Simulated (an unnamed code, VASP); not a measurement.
Two plane-wave programs on TiB

The input INCAR:

```
SYSTEM = TiB
ALGO = Normal
EDIFF = 1E-7
EDIFFG = -0.005
ENCUT = 600
GGA = PS
IBRION = 2
ISIF = 3
ISMEAR = -1
LASPH = .TRUE.
LCHARG = .FALSE.
LREAL = .FALSE.
LWAVE = .FALSE.
NELM = 100
NSW = 70
PREC = Accurate
SIGMA = 0.05
```

The input KPOINTS:

```
k-points
0
G
  17 17 17
  0 0 0
```

Contents of POSCAR:

```
TiB
1.0
    0.0000000000      2.1010000000      2.1010000000
    2.1010000000      0.0000000000      2.1010000000
    2.1010000000      2.1010000000      0.0000000000
Ti B
1 1
Direct
    0.2500000000      0.2500000000      0.2500000000
    0.0000000000      0.0000000000      0.0000000000
```

Input for the unnamed code:

```yaml
crystal:
  lattice:
    - [0.0, 2.101, 2.101]
    - [2.101, 0.0, 2.101]
    - [2.101, 2.101, 0.0]
  atoms:
    - { symbol: Ti, position: [0.25, 0.25, 0.25] }
    - { symbol: B, position: [0.0, 0.0, 0.0] }
kpoints:
  mp_grid: { grid: [17, 17, 17] }
scf:
  occupations: { method: fermi_dirac, width: 0.05 }
hamiltonian:
  xc: pbesol
  pseudopotentials: { kind: paw }
output:
  forces: true
  stress: true
  write_density: true
  write_potential: true
  elf: true
  volumetric_format: npy
relax:
  f_tol: 0.005
  max_steps: 50
  cell: {}
```

Alike in both runs: task relaxation of cell and atoms; functional PBEsol; k mesh 17 × 17 × 17; occupations fermi-dirac, width 0.05 eV; no spin polarisation.

|  | VASP | unnamed code |
| --- | --- | --- |
| version | VASP 6.6.1 | unnamed code |
| potentials or method | VASP PAW PBE potentials, release 64 (Ti_sv, B) | PAW with the unnamed code's default frozen-core files, scalar-relativistic |
| plane-wave cutoff (eV) | 600 | 420 |
| valence electrons in the cell | 15 | 15 |

The unnamed code gave:

* relaxed volume (Å³/atom): 14.77
* relaxed cell length with the largest relative difference (Å): 3.470

Problem. What did VASP give for the same quantities?

Solution. Relaxed volume (Å³/atom): 14.75; relaxed cell length with the largest relative difference (Å): 3.468.

VASP's potentials were made for PBE, not for PBEsol.

Noted on VASP's run: the volume moved by over 15 %.

Time and hardware:

|  | unnamed code | VASP |
| --- | --- | --- |
| wall time | 52 s | not given |
| run on | 1 thread | 1 core |
| processor | Arm Neoverse V1 | Intel Xeon Platinum 8488C (Sapphire Rapids) |
| launch command | `dft run input.yaml --threads 1 --pin off --max-ram 2048MiB --backend cpu --events-out ev --progress --plain --runs-dir out` | `mpirun -np 1 vasp_std > vasp.out` |

Each time is that of a single run on a host shared with other jobs, which can slow it. The unnamed code's time covers its whole relaxation, of 10 steps. The unnamed code was a development build. These times show the scale of the cost.
